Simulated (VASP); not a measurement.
# Tb2Y2H (I4/mmm) in VASP: notebook

Tb2Y2H is run at these levels: PBE; tasks: single point.

Everything below comes from runs of VASP 6.6.1. Logs are shortened: lines on timing, memory, paths and dates and some standing lists are left out, and cuts for length are marked.

## Step 1: The cell of the first run

Symmetry: I4/mmm, No. 139, tetragonal system. The conventional cell has a = 4.102 Å, b = 4.102 Å, c = 18.179 Å, α = 90.00°, β = 90.00°, γ = 90.00°. Tb (site symmetry 4mm) has 5 Tb at 3.29 to 4.10 Å and 4 H at 3.33 Å and 4 Y at 3.55 Å within 4.3 Å. Y (site symmetry -4m2) has 4 Y at 2.90 Å and 4 Tb at 3.55 Å within 3.8 Å. Within 4.4 Å of H (site symmetry 4/mmm) lie 8 Tb at 3.33 Å and 4 H at 4.10 Å.

The cell was generated, and may not be a known phase.

## Step 2: Single point, PBE

The input, INCAR:

```
SYSTEM = Tb2Y2H
PREC = Accurate ; ENCUT = 500
EDIFF = 1E-6 ; ISMEAR = 0
SIGMA = 0.1 ; LREAL = .False.
LASPH = .True. ; NELM = 200
ALGO = Normal ; ISIF = 2
LWAVE = .False. ; LCHARG = .False.
GGA = PE ; NBANDS = 28
GGA_COMPAT = .False. ; LMAXMIX = 6
```

The input, KPOINTS:

```
Automatic mesh
0
Gamma
  6 6 6
  0 0 0
```

The input, POSCAR:

```
Tb2Y2H
1.0
   -2.0511504733      2.0511504733      9.0894208566
    2.0511504733     -2.0511504733      9.0894208566
    2.0511504733      2.0511504733     -9.0894208566
Tb Y H
2 2 1
Direct
    0.4096026445      0.4096026445      0.0000000000
    0.5903973555      0.5903973555      0.0000000000
    0.7500000000      0.2500000000      0.5000000000
    0.2500000000      0.7500000000      0.5000000000
    0.0000000000      0.0000000000      0.0000000000
```

Potentials or basis: VASP PAW PBE potentials, release 64 (Tb_3, Y_sv, H), 4f in core.

Command:

```bash
$ cat potpaw_PBE.64/Tb_3/POTCAR potpaw_PBE.64/Y_sv/POTCAR potpaw_PBE.64/H/POTCAR > POTCAR
$ mpirun -np 1 vasp_std > vasp.out
```

OUTCAR:

```text
SYSTEM = Tb2Y2H
   PREC = Accurate
   ENCUT = 500
   EDIFF = 1E-6
   ISMEAR = 0
   LREAL = .False.
   LASPH = .True.
   NELM = 200
   ISIF = 2
   GGA = PE

 ion  position               nearest neighbor table
   1  0.410  0.410  0.000-   2 3.29   3 3.55   4 3.55   4 3.55   3 3.55
   2  0.590  0.590  0.000-   1 3.29   3 3.55   4 3.55   3 3.55   4 3.55
   3  0.750  0.250  0.500-   4 2.90   4 2.90   4 2.90   4 2.90   1 3.55   2 3.55   2 3.55   1 3.55

   4  0.250  0.750  0.500-   3 2.90   3 2.90   3 2.90   3 2.90   1 3.55   2 3.55   2 3.55   1 3.55

   5  0.000  0.000  0.000-

  LATTYP: Found a body centered tetragonal cell.
 ALAT       =     4.1023009466
 C/A-ratio  =     4.4313769150

  Lattice vectors:

 A1 = (  -2.0511504733,   2.0511504733,   9.0894208566)
 A2 = (   2.0511504733,  -2.0511504733,   9.0894208566)
 A3 = (   2.0511504733,   2.0511504733,  -9.0894208566)

Analysis of symmetry for initial positions (statically):
=====================================================================
 Subroutine PRICEL returns:
 Original cell was already a primitive cell.

 Routine SETGRP: Setting up the symmetry group for a
 body centered tetragonal supercell.

 Subroutine GETGRP returns: Found 16 space group operations
 (whereof 16 operations were pure point group operations)
 out of a pool of 16 trial point group operations.

The static configuration has the point symmetry D_4h.

Analysis of symmetry for dynamics (positions and initial velocities):
=====================================================================
 Subroutine PRICEL returns:
 Original cell was already a primitive cell.

 Routine SETGRP: Setting up the symmetry group for a
 body centered tetragonal supercell.

 Subroutine GETGRP returns: Found 16 space group operations
 (whereof 16 operations were pure point group operations)
 out of a pool of 16 trial point group operations.

The dynamic configuration has the point symmetry D_4h.

 Subroutine INISYM returns: Found 16 space group operations
 (whereof 16 operations are pure point group operations),
 and found     1 'primitive' translations

----------------------------------------------------------------------------------------

                                     Primitive cell

  volume of cell :     152.9647

  direct lattice vectors                    reciprocal lattice vectors
    -2.051150473  2.051150473  9.089420857     0.000000000  0.243765636  0.055009005
     2.051150473 -2.051150473  9.089420857     0.243765636  0.000000000  0.055009005
     2.051150473  2.051150473 -9.089420857     0.243765636  0.243765636  0.000000000

  length of vectors
     9.541069544  9.541069544  9.541069544     0.249895330  0.249895330  0.344736669

  position of ions in fractional coordinates (direct lattice)
     0.409602644  0.409602644  0.000000000
     0.590397356  0.590397356  0.000000000
     0.750000000  0.250000000  0.500000000
     0.250000000  0.750000000  0.500000000
     0.000000000  0.000000000  0.000000000

  ion indices of the primitive-cell ions
   primitive index   ion index
                 1           1
                 2           2
                 3           3
                 4           4
                 5           5

----------------------------------------------------------------------------------------

 KPOINTS: Automatic mesh

Automatic generation of k-mesh.
 Grid dimensions read from file:
 generate k-points for:    6    6    6

 Generating k-lattice:

  Cartesian coordinates                     Fractional coordinates (reciprocal lattice)
     0.000000000  0.040627606  0.009168168     0.166666667  0.000000000  0.000000000
     0.040627606  0.000000000  0.009168168     0.000000000  0.166666667  0.000000000
     0.040627606  0.040627606  0.000000000     0.000000000  0.000000000  0.166666667

  Length of vectors
     0.041649222  0.041649222  0.057456111

  Shift w.r.t. Gamma in fractional coordinates (k-lattice)
     0.000000000  0.000000000  0.000000000

 Subroutine IBZKPT returns following result:
 ===========================================

 Found     30 irreducible k-points:

 Following reciprocal coordinates:
            Coordinates               Weight
  0.000000  0.000000  0.000000      1.000000
  0.166667  0.000000  0.000000      8.000000
  0.333333  0.000000  0.000000      8.000000
  0.500000  0.000000 -0.000000      4.000000
  0.166667  0.166667  0.000000      8.000000
  0.333333  0.166667  0.000000     16.000000
[... 16 lines left out ...]
 -0.333333 -0.333333  0.166667      8.000000
 -0.166667 -0.333333  0.166667      8.000000
 [... further k-points ...]
   k-points           NKPTS =     30   k-points in BZ     NKDIM =     30   number of bands    NBANDS=     28
   number of dos      NEDOS =    301   number of ions     NIONS =      5
   total plane-waves  NPLWV = 343000
   dimension x,y,z NGX =    70 NGY =   70 NGZ =   70
   dimension x,y,z NGXF=   140 NGYF=  140 NGZF=  140
   ions per type =               2   2   1
   NGX,Y,Z   is equivalent  to a cutoff of  12.20, 12.20, 12.20 a.u.
   NGXF,Y,Z  is equivalent  to a cutoff of  24.39, 24.39, 24.39 a.u.
 SYSTEM =  Tb2Y2H
   PREC   = accura    normal or accurate (medium, high low for compatibility)
   ISTART =      0    job   : 0-new  1-cont  2-samecut
   ICHARG =      2    charge: 1-file 2-atom 10-const
   ISPIN  =      1    spin polarized calculation?
   LNONCOLLINEAR =      F non collinear calculations
   LSORBIT =      F    spin-orbit coupling
   LASPH  =      T    aspherical Exc in radial PAW
   ENCUT  =  500.0 eV  36.75 Ry    6.06 a.u.  17.40 17.40 17.40*2*pi/ulx,y,z
   NELM   =    200;   NELMIN=  2; NELMDL= -5     # of ELM steps
   EDIFF  = 0.1E-05   stopping-criterion for ELM
   LREAL  =      F    real-space projection
   EDIFFG = 0.1E-04   stopping-criterion for IOM
   NSW    =      0    number of steps for IOM
   IBRION =     -1    ionic relax: 0-MD 1-quasi-New 2-CG
   NFREE  =      0    steps in history (QN), initial steepest desc. (CG)
   ISIF   =      2    stress and relaxation
   ISYM   =      2    0-nonsym 1-usesym 2-fastsym
   POTIM  = 0.5000    time-step for ionic-motion
   TEBEG  =    0.0;   TEEND  =   0.0 temperature during run
   PSTRESS=    0.0 pullay stress
   NELECT =      41.0000    total number of electrons
   NUPDOWN=      -1.0000    fix difference up-down
   EMIN   =  10.00;   EMAX   =-10.00  energy-range for DOS
   EFERMI =   0.00;   METHOD = LEGACY
   ISMEAR =     0;   SIGMA  =   0.10  broadening in eV -4-tet -1-fermi 0-gaus
   EFERMI_NEDOS =   21; number of points for ismear=-14 and -15
   IALGO  =     38    algorithm
   IMIX   =      4    mixing-type and parameters
     AMIX     =   0.40;   BMIX     =  1.00
     AMIX_MAG =   1.60;   BMIX_MAG =  1.00
  volume/ion in A,a.u.               =      30.59       206.45
  Fermi-wavevector in a.u.,A,eV,Ry     =   1.055534  1.994671 15.158968  1.114153
  Thomas-Fermi vector in A             =   2.190736
   LORBIT       =      0    0 simple, 1 ext, 2 COOP (PROOUT), +10 PAW based schemes
   GGA     = PE    functional components
   LHFCALC =     F    Hartree Fock is set to
   AEXX    =    0.0000 exact exchange contribution
   IVDW    =     0    specifies the selected vdW correction
   LEPSILON=     F    determine dielectric tensor
   LRPA    =     F    only Hartree local field effects (RPA)
 non-spin polarized calculation
 Gauss-broadening in eV      SIGMA  =   0.10
  energy-cutoff  :      500.00
  volume of cell :      152.96
 maximum number of plane-waves:      3945
 NGX is ok and might be reduce to    70

 number of electron      41.0000000 magnetization

 Free energy of the ion-electron system (eV)
  ---------------------------------------------------
  ext. energy  EPLUGINS =         0.00000000
  ---------------------------------------------------
  free energy    TOTEN  =       -21.44382724 eV

  energy without entropy =      -21.41617351  energy(sigma->0) =      -21.43000037

 E-fermi :   2.2523     XC(G=0):  -8.9643

 val. band max:        2.2485812944   @ k =   0.5000   0.0000  -0.0000
 cond. band min:       2.2545569815   @ k =  -0.1667   0.3333   0.1667
 fundamental gap:      0.0059756871
 Fermi energy:         2.2523248151

 k-point     1 :       0.0000    0.0000    0.0000
  band No.  band energies     occupation
      1     -40.2098      2.00000
      2     -39.7374      2.00000
      3     -21.4095      2.00000
      4     -21.2132      2.00000
      5     -21.2132      2.00000
      6     -21.1822      2.00000
[... 20 lines left out ...]
     27       4.7587      0.00000
     28       4.8578      0.00000

 k-point     2 :       0.1667    0.0000    0.0000
  band No.  band energies     occupation
      1     -40.1784      2.00000
      2     -39.7693      2.00000
      3     -21.4104      2.00000
      4     -21.2369      2.00000
      5     -21.2121      2.00000
      6     -21.2006      2.00000
[... 20 lines left out ...]
     27       4.3778      0.00000
     28       4.4486      0.00000

 k-point     3 :       0.3333    0.0000    0.0000
  band No.  band energies     occupation
      1     -40.0925      2.00000
      2     -39.8562      2.00000
      3     -21.4124      2.00000
      4     -21.2833      2.00000
      5     -21.2400      2.00000
      6     -21.2092      2.00000
[... 20 lines left out ...]
     27       4.0819      0.00000
     28       4.4925      0.00000

 k-point     4 :       0.5000    0.0000   -0.0000
  band No.  band energies     occupation
      1     -39.9746      2.00000
      2     -39.9746      2.00000
      3     -21.4133      2.00000
      4     -21.3062      2.00000
      5     -21.2600      2.00000
      6     -21.2076      2.00000
[... 578 lines left out ...]
     27       3.7618      0.00000
     28       4.2870      0.00000

 k-point    23 :      -0.3333   -0.3333    0.1667
  band No.  band energies     occupation
      1     -40.1508      2.00000
      2     -39.7964      2.00000
      3     -21.4293      2.00000
      4     -21.2427      2.00000
      5     -21.2358      2.00000
      6     -21.1942      2.00000
[... 20 lines left out ...]
     27       3.8296      0.00000
     28       4.0918      0.00000

 k-point    24 :      -0.1667   -0.3333    0.1667
  band No.  band energies     occupation
      1     -40.1784      2.00000
      2     -39.7693      2.00000
      3     -21.4241      2.00000
      4     -21.2398      2.00000
      5     -21.2151      2.00000
      6     -21.1973      2.00000
[... 20 lines left out ...]
     27       3.9650      0.00000
     28       3.9807      0.00000

 [... further k-points ...]

------------------------ aborting loop because EDIFF is reached ----------------------------------------

  FORCE on cell =-STRESS in cart. coord.  units (eV):
  Direction    XX          YY          ZZ          XY          YZ          ZX
  --------------------------------------------------------------------------------------
  -------------------------------------------------------------------------------------
  Total        0.0878784      0.0878784      0.1996945      0.0000000      0.0000000      0.0000000
  in kB        0.9204527      0.9204527      2.0916332      0.0000000      0.0000000      0.0000000
  external PRESSURE =       1.3108462 kB  Pullay stress =       0.0000000 kB

 VOLUME and BASIS-vectors are now :
 -----------------------------------------------------------------------------
  energy-cutoff  :      500.00
  volume of cell :      152.96
      direct lattice vectors                 reciprocal lattice vectors
    -2.051150473  2.051150473  9.089420857     0.000000000  0.243765636  0.055009005
     2.051150473 -2.051150473  9.089420857     0.243765636  0.000000000  0.055009005
     2.051150473  2.051150473 -9.089420857     0.243765636  0.243765636  0.000000000

 POSITION                                       TOTAL-FORCE (eV/Angst)
 -----------------------------------------------------------------------------------
      0.00000      0.00000      7.44610        -0.000000     -0.000000      0.008383
      0.00000      0.00000     10.73274        -0.000000     -0.000000     -0.008383
      0.00000      2.05115      4.54471         0.000000      0.000000      0.000000
      2.05115      0.00000      4.54471         0.000000      0.000000     -0.000000
      0.00000      0.00000      0.00000         0.000000      0.000000     -0.000000
 -----------------------------------------------------------------------------------
    total drift:                                0.000000     -0.000000      0.000000

  FREE ENERGIE OF THE ION-ELECTRON SYSTEM (eV)
  ---------------------------------------------------
  free  energy   TOTEN  =       -21.4438272420 eV

  energy  without entropy=      -21.4161735070  energy(sigma->0) =      -21.43000037
```

Run time: 8 min. Hardware: 1 thread of Intel Xeon Platinum 8375C at 2.90GHz (Ice Lake), shared host; peak memory 0.71 GiB.

Results:

* Free energy: -21.4438 eV
* Pressure: 0.1 GPa
* Largest force: 0.008 eV/Å
* Band gap on the k mesh: zero (an odd number of electrons rules out a gap without spin polarisation)

Forces on the atoms (eV/Å):
```
Tb   0.000  0.000  0.008
Tb   0.000  0.000 -0.008
Y    0.000  0.000  0.000
Y    0.000  0.000  0.000
H    0.000  0.000  0.000
```

Stress tensor (GPa, compression positive):
```
0.09 0.00 0.00
0.00 0.09 0.00
0.00 0.00 0.21
```

Caveat: spin-orbit coupling is left out, which moves the levels of the heavy elements; the 4f electrons are frozen in the core, so they carry no moment and show no levels.

## Step 3: Single point, PBE

This run uses another cell than the first one, of 21.67 Å³/atom.

The input, INCAR:

```
SYSTEM = Tb2Y2H
  ALGO = Normal
  EDIFF = 1E-6
  ENCUT = 500
  GGA = PE
  GGA_COMPAT = .FALSE.
  ISIF = 2
  ISMEAR = 0
  LASPH = .TRUE.
  LCHARG = .FALSE.
  LMAXMIX = 6
  LREAL = .FALSE.
  LWAVE = .FALSE.
  NBANDS = 28
  NELM = 200
  PREC = Accurate
  SIGMA = 0.1
```

The input, KPOINTS:

```
k-points
0
G
  6 6 6
  0 0 0
```

The input, POSCAR:

```
Tb2Y2H
1.0
   -2.2393828000      2.2393828000      5.4018958300
    2.2393828000     -2.2393828000      5.4018958300
    2.2393828000      2.2393828000     -5.4018958300
Tb Y H
2 2 1
Direct
    0.3700000000      0.3700000000      0.0000000000
    0.6300000000      0.6300000000      0.0000000000
    0.7500000000      0.2500000000      0.5000000000
    0.2500000000      0.7500000000      0.5000000000
    0.0000000000      0.0000000000      0.0000000000
```

Potentials or basis: VASP PAW PBE potentials, release 64 (Tb_3, Y_sv, H), 4f in core.

Command:

```bash
$ cat potpaw_PBE.64/Tb_3/POTCAR potpaw_PBE.64/Y_sv/POTCAR potpaw_PBE.64/H/POTCAR > POTCAR
$ mpirun -np 1 vasp_std > vasp.out
```

It took 1.7 min on 1 thread of Intel Xeon Platinum 8375C at 2.90GHz (Ice Lake), shared host; peak memory 0.4 GiB.

The run converged. Its results:

```
Free energy            : -13.0215 eV
Pressure               : 22.7 GPa
Largest force          : 3.370 eV/Å
Band gap on the k mesh : zero (an odd number of electrons rules out a gap without spin polarisation)
```

Forces on the atoms (eV/Å):
```
Tb   0.000  0.000  3.370
Tb   0.000  0.000 -3.370
Y    0.000  0.000  0.000
Y    0.000  0.000  0.000
H    0.000  0.000  0.000
```

Stress tensor (GPa, compression positive):
```
24.76  0.00  0.00
 0.00 24.76  0.00
 0.00  0.00 18.49
```

Levels at points of the mesh, in eV from the Fermi level:
```tsv
k point	band 17	band 18	band 19	band 20	band 21	band 22	band 23	band 24
(0.00, 0.00, 0.00)	-1.98	-1.22	0.13	0.55	0.55	0.58	0.97	1.81
(0.50, 0.00, 0.00)	-1.22	-1.15	-1.05	-0.89	-0.09	-0.06	0.48	0.51
(0.50, 0.50, 0.00)	-2.04	-1.80	-1.47	-0.52	0.06	0.46	0.47	0.73
(0.50, 0.50, 0.50)	-2.41	-1.99	-0.96	-0.45	0.81	0.81	1.31	1.31
```

Caveat: the stress differs along the axes, from 18 to 25 GPa; spin-orbit coupling is left out, which moves the levels of the heavy elements; the 4f electrons are frozen in the core, so they carry no moment and show no levels; forces of over 1 eV/Å act on the atoms, so gaps and moduli don't describe the material at rest. Spin polarisation is off, so any magnetic state and its effect on volume and gap are missing.

## Step 4: Single point, PBE

This run uses another cell than the first one, of 30.68 Å³/atom.

The input, INCAR:

```
SYSTEM = Tb2Y2H
ALGO     = Normal         ! electronic algorithm
EDIFF    = 1E-6           ! SCF threshold, eV
ENCUT    = 500            ! plane-wave cutoff, eV
GGA      = PE             ! functional
GGA_COMPAT= .False.      
ISIF     = 2              ! what is computed and relaxed
ISMEAR   = 0              ! smearing method
LASPH    = .True.         ! aspherical terms in the spheres
LCHARG   = .False.        ! write CHGCAR
LMAXMIX  = 6              ! l up to which the mixer works
LREAL    = .False.        ! projectors in reciprocal space
LWAVE    = .False.        ! write WAVECAR
NBANDS   = 28             ! bands
NELM     = 200            ! most SCF steps
PREC     = Accurate       ! precision mode
SIGMA    = 0.1            ! smearing width, eV
```

The input, KPOINTS:

```
k-points
0
Gamma
  14 14 14
  0 0 0
```

The input, POSCAR:

```
Tb2Y2H
1.0
   -2.0511602399      2.0511602399      9.1162385683
    2.0511602399     -2.0511602399      9.1162385683
    2.0511602399      2.0511602399     -9.1162385683
Tb Y H
2 2 1
Direct
    0.4098396229      0.4098396229      0.0000000000
    0.5901603771      0.5901603771      0.0000000000
    0.7500000000      0.2500000000      0.5000000000
    0.2500000000      0.7500000000      0.5000000000
    0.0000000000      0.0000000000      0.0000000000
```

Command:

```bash
$ cat potpaw_PBE.64/Tb_3/POTCAR potpaw_PBE.64/Y_sv/POTCAR potpaw_PBE.64/H/POTCAR > POTCAR
$ mpirun -np 1 vasp_std > vasp.out
```

Run time: 52 min. Hardware: 1 thread of Intel Xeon Platinum 8375C at 2.90GHz (Ice Lake), shared host; peak memory 1.4 GiB.

The run converged. Its results:

```
Free energy            : -21.4300 eV
Pressure               : 0.0 GPa
Band gap on the k mesh : zero (an odd number of electrons rules out a gap without spin polarisation)
```

Stress tensor (GPa, compression positive):
```
-0.03  0.00  0.00
 0.00 -0.03  0.00
 0.00  0.00  0.05
```

Levels at points of the mesh, in eV from the Fermi level:
| k point | band 17 | band 18 | band 19 | band 20 | band 21 | band 22 | band 23 | band 24 | band 25 | band 26 |
| --- | --- | --- | --- | --- | --- | --- | --- | --- | --- | --- |
| (0.00, 0.00, 0.00) | -2.45 | -2.02 | -0.68 | -0.58 | -0.01 | 0.04 | 0.04 | 0.15 | 0.33 | 1.78 |
| (0.50, 0.00, 0.00) | -1.55 | -0.99 | -0.80 | -0.40 | -0.02 | 1.04 | 1.06 | 1.40 | 1.47 | 1.51 |
| (0.50, 0.50, 0.00) | -1.43 | -1.00 | -0.76 | -0.18 | 0.22 | 0.27 | 0.30 | 0.72 | 1.02 | 1.35 |
| (0.50, 0.50, 0.50) | -2.52 | -1.58 | -0.68 | -0.41 | -0.28 | 0.27 | 0.27 | 0.44 | 0.53 | 1.30 |

Caveat: spin-orbit coupling is left out, which moves the levels of the heavy elements; the 4f electrons are frozen in the core, so they carry no moment and show no levels.

## Step 5: Summary

```tsv
cell	k mesh	gap on the mesh (eV)	pressure (GPa)	largest force (eV/Å)
a = 9.541 Å, angles 155.2, 155.2, 35.4°, 5 atoms, atomic positions A	6 × 6 × 6	none	0.1	0.01
a = 6.262 Å, angles 138.1, 138.1, 60.8°, 5 atoms, atomic positions B	6 × 6 × 6	none	22.7	3.37
a = 9.567 Å, angles 155.2, 155.2, 35.3°, 5 atoms, atomic positions C	14 × 14 × 14	none	0.0	-
```

Alike in all rows: task single point; level PBE; potentials or basis VASP PAW PBE potentials, release 64 (Tb_3, Y_sv, H), 4f in core; no spin polarisation; cutoff (eV) 500; smearing gaussian 0.1 eV.

Caveats: spin-orbit coupling is left out, which moves the levels of the heavy elements; the 4f electrons are frozen in the core, so they carry no moment and show no levels; the stress differs along the axes, from 18 to 25 GPa (at least some runs); forces of over 1 eV/Å act on the atoms, so gaps and moduli don't describe the material at rest (at least some runs).

Absolute energies hang on the potentials; compare differences alone.

The gap in the log of VASP goes by the Fermi energy; the results here count the filled bands.